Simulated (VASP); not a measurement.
# Sr16HO2: single point with LDA

Sr16HO2, a slab with vacuum:

```
Sr O H
1.0
     8.59842    0.00000    0.00000
     4.29921    7.44645    0.00000
     0.00000    0.00000   21.53087
Sr O H
16 2 1
Direct
  0.00000 0.00000 0.04644
  0.50000 0.00000 0.04644
  0.00000 0.50000 0.04644
  0.50000 0.50000 0.04644
  0.15942 0.18890 0.19666
  0.70362 0.14032 0.19628
  0.13285 0.70041 0.20173
  0.65745 0.64009 0.19492
  0.81724 0.34095 0.36071
  0.28271 0.35093 0.36225
  0.81869 0.87596 0.36169
  0.34377 0.79908 0.36661
  0.03505 0.96901 0.48844
  0.46365 0.03954 0.50980
  0.02633 0.55173 0.49787
  0.44018 0.54215 0.50854
  0.14145 0.71511 0.43000
  0.16333 0.64911 0.57745
  0.16388 0.62535 0.62178
```

```json
{
  "Program": "VASP 6.6.1",
  "Task": "single point",
  "Functional": "LDA",
  "Potentials or basis": "VASP PAW LDA potentials, release 64 (Sr_sv, O, H)",
  "Cutoff": "520 eV",
  "k mesh": "2 × 2 × 1",
  "Occupations": "fermi-dirac, width 0.15 eV",
  "Spin": "no spin polarisation",
  "Dipole correction": "no",
  "Further INCAR settings": "ALGO = Normal; EDIFF = 1e-06; NBANDS = 102; NELMDL = -8"
}
```

```json
{
 "Largest force": "1.260 eV/Å",
 "Band gap on the k mesh": "zero (an odd number of electrons rules out a gap without spin polarisation)"
}
```

Forces in eV/Å, atoms in the order of the input:
```
Sr   0.098  0.023 -0.099
Sr   0.017 -0.044  0.035
Sr  -0.009  0.079 -0.029
Sr  -0.123 -0.060 -0.016
Sr   0.050 -0.253  0.196
Sr  -0.479  0.437  0.133
Sr   0.223 -0.464 -0.031
Sr   0.187  0.319  0.266
Sr   0.058  0.106 -0.220
Sr   0.458  0.111 -0.361
Sr   0.037 -0.505 -0.079
Sr  -0.400  0.142 -0.426
Sr  -0.271  0.242  0.976
Sr   0.242 -0.218 -0.084
Sr  -0.037  0.491  0.481
Sr  -0.380  0.022  0.424
O    0.038 -0.393  0.150
O    0.228 -0.191 -1.225
H    0.062  0.157 -0.093
```

Levels at points of the mesh, in eV from the Fermi level:
```
           k point  band 83  band 84  band 85  band 86  band 87  band 88  band 89  band 90
(0.00, 0.00, 0.00)    -0.60    -0.58    -0.51    -0.23    -0.17     0.17     0.20     0.23
(0.50, 0.00, 0.00)    -0.54    -0.33    -0.21    -0.06     0.18     0.26     0.29     0.37
(0.50, 0.50, 0.00)    -0.55    -0.34    -0.18    -0.08     0.20     0.21     0.35     0.36
(0.00, 0.50, 0.00)    -0.51    -0.32    -0.19    -0.08     0.18     0.25     0.32     0.38
```

Wall time 57 min on 1 thread of Intel Xeon 8259CL, with other jobs on the host, peak memory 1.1 GiB.

Caveat: the k points lie up to 0.42 Å⁻¹ apart, too coarse for converged energies and pressures of a metal; the atoms stand as in a frame of molecular dynamics; there is no dipole correction, which matters where the two faces differ.
